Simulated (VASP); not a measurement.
# Ca (P6_3/mmc) in VASP: notebook, part 2 of 2

VASP 6.6.1. The steps go on from the part before.

### Step 3. Relaxation of cell and atoms, PBEsol

This run uses another cell than the first one, of 43.58 Å³/atom.

INCAR

```
SYSTEM = Ca
  PREC = Accurate
  ENCUT = 500
  EDIFF = 1E-7
  ISMEAR = -1
  SIGMA = 0.05
  LREAL = .False.
  LASPH = .True.
  NELM = 120
  ALGO = Normal
  ISIF = 3
  LWAVE = .False.
  LCHARG = .False.
  GGA = PS
  IBRION = 2
  NSW = 60
  EDIFFG = -0.01
  GGA_COMPAT = .False.
  NELMIN = 4
```

KPOINTS

```
Automatic mesh
0
Gamma
  7 7 4
  0 0 0
```

POSCAR

```
Ca
1.0
    3.9500000000      0.0000000000      0.0000000000
   -1.9750000000      3.4208003449      0.0000000000
    0.0000000000      0.0000000000      6.4503500000
Ca
2
Direct
    0.3333333333      0.6666666667      0.2500000000
    0.6666666667      0.3333333333      0.7500000000
```

Potentials or basis: VASP PAW PBE potentials, release 64 (Ca_sv).

Launch:

```bash
> cat potpaw_PBE.64/Ca_sv/POTCAR > POTCAR
> mpirun -np 1 vasp_std > vasp.out
```

OUTCAR:

```text
SYSTEM = Ca
   PREC = Accurate
   ENCUT = 500
   EDIFF = 1E-7
   ISMEAR = -1
   LREAL = .False.
   LASPH = .True.
   NELM = 120
   ISIF = 3
   GGA = PS
   IBRION = 2
   NSW = 60
   EDIFFG = -0.01
   NELMIN = 4

 ion  position               nearest neighbor table
   1  0.333  0.667  0.250-
   2  0.667  0.333  0.750-

  LATTYP: Found a hexagonal cell.
 ALAT       =     3.9500000000
 C/A-ratio  =     1.6330000000

  Lattice vectors:

 A1 = (   3.9500000000,   0.0000000000,   0.0000000000)
 A2 = (  -1.9750000000,   3.4208003449,   0.0000000000)
 A3 = (   0.0000000000,   0.0000000000,   6.4503500000)

Analysis of symmetry for initial positions (statically):
[... 182 lines left out ...]
  -------------------------------------------------------------------------------------
  Total       -0.7036343     -0.7036343     -0.2416834      0.0000000      0.0000000      0.0000000
  in kB      -12.9344958    -12.9344958     -4.4427244      0.0000000      0.0000000      0.0000000
  external PRESSURE =     -10.1039053 kB  Pullay stress =       0.0000000 kB
[... 167 lines left out ...]
--------------------------------------- Ionic step        6  -------------------------------------------

 number of electron      20.0000002 magnetization

 Free energy of the ion-electron system (eV)
  ---------------------------------------------------
  ext. energy  EPLUGINS =         0.00000000
  ---------------------------------------------------
  free energy    TOTEN  =        -4.27868672 eV

  energy without entropy =       -4.26046679  energy(sigma->0) =       -4.26957676

 E-fermi :   2.0993     XC(G=0):  -7.9147

 val. band max:        1.9696288513   @ k =   0.2857   0.0000   0.0000
 cond. band min:       2.1303895937   @ k =   0.2857   0.2857   0.0000
 fundamental gap:      0.1607607425
 Fermi energy:         2.0992873683

 k-point     1 :       0.0000    0.0000    0.0000
  band No.  band energies     occupation
      1     -39.7422      2.00000
      2     -39.7279      2.00000
      3     -20.8688      2.00000
      4     -20.7522      2.00000
      5     -20.7522      2.00000
      6     -20.7336      2.00000
      7     -20.7336      2.00000
      8     -20.7212      2.00000
      9      -2.0751      2.00000
     10       0.9005      2.00000
     11       1.7742      1.99700
     12       4.2522      0.00000
     13       4.3936      0.00000
     14       4.3936      0.00000
[... 418 lines left out ...]
  FREE ENERGIE OF THE ION-ELECTRON SYSTEM (eV)
  ---------------------------------------------------
  free  energy   TOTEN  =        -4.2786867173 eV

  energy  without entropy=       -4.2604667940  energy(sigma->0) =       -4.26957676

 reached required accuracy - stopping structural energy minimisation
```

OSZICAR:

```text
N       E                     dE             d eps       ncg     rms          rms(c)
DAV:   1     0.168008951919E+03    0.16801E+03   -0.99713E+03   672   0.124E+03
DAV:   2     0.494862867499E+01   -0.16306E+03   -0.16163E+03   738   0.358E+02
DAV:   3    -0.386902480970E+01   -0.88177E+01   -0.87683E+01  1320   0.618E+01
DAV:   4    -0.425636540992E+01   -0.38734E+00   -0.38634E+00   912   0.119E+01
[... 57 lines left out ...]
DAV:   4    -0.427869085781E+01    0.11275E-06   -0.83286E-05   970   0.732E-02    0.214E-02
DAV:   5    -0.427868783575E+01    0.30221E-05   -0.72973E-06   876   0.320E-02    0.576E-03
DAV:   6    -0.427868570355E+01    0.21322E-05   -0.45853E-06   846   0.238E-02    0.543E-03
DAV:   7    -0.427868673863E+01   -0.10351E-05   -0.87681E-07   780   0.126E-02    0.150E-03
DAV:   8    -0.427868671728E+01    0.21351E-07   -0.26902E-08   360   0.152E-03
   6 F= -.42786867E+01 E0= -.42695768E+01  d E =-.603887E-03
```

CONTCAR:

```text
Ca
   1.00000000000000
     3.8297117596206389    0.0000000000000000    0.0000000000000000
    -1.9148558798103195    3.3166276729593656    0.0000000000000000
     0.0000000000000000    0.0000000000000000    6.4312973758269001
  Ca
     2
Direct
     0.3333333332999970    0.6666666667000030    0.2500000000000000
     0.6666666667000030    0.3333333332999970    0.7500000000000000

  0.00000000E+00  0.00000000E+00  0.00000000E+00
  0.00000000E+00  0.00000000E+00  0.00000000E+00
```

It used 88 s of CPU time on 1 thread of Intel(R) Xeon(R) Processor (Emerald Rapids), on a shared host.

Results:

```yaml
Free_energy: -4.2787 eV
Relaxed_volume: 40.84 Å³/atom
Relaxed_cell: a = 3.830 Å, b = 3.830 Å, c = 6.431 Å, α = 90.00°, β = 90.00°, γ = 120.00°
Space_group_after_relaxing_to_0.1_Å: P6_3/mmc (No. 194)
Energy_gained_by_relaxing: 11.3 meV/atom
Ionic_steps: 6
Pressure_after_relaxing: 0.0 GPa
Band_gap_on_the_k_mesh: zero (bands 10 and 11 overlap by 0.45 eV)
```

The path:
```csv
step,energy change (eV),largest force (eV/Å),pressure (GPa),volume (Å³)
1,0.0000,0.0000,-1.01,87.16
2,-0.0182,0.0000,-0.40,83.73
3,-0.0219,0.0000,0.04,81.61
4,-0.0219,0.0000,0.07,81.46
5,-0.0224,0.0000,0.03,81.60
6,-0.0225,0.0000,0.01,81.69
```

Final structure:
```
Ca
1.0
     3.82971    0.00000    0.00000
    -1.91486    3.31663    0.00000
     0.00000    0.00000    6.43130
Ca
2
Direct
  0.33333 0.66667 0.25000
  0.66667 0.33333 0.75000
```

Caveat: the PAW data sets were made with another functional, which shifts forces and pressure a little.

The gap in the log of VASP goes by the Fermi energy; the results here count the filled bands.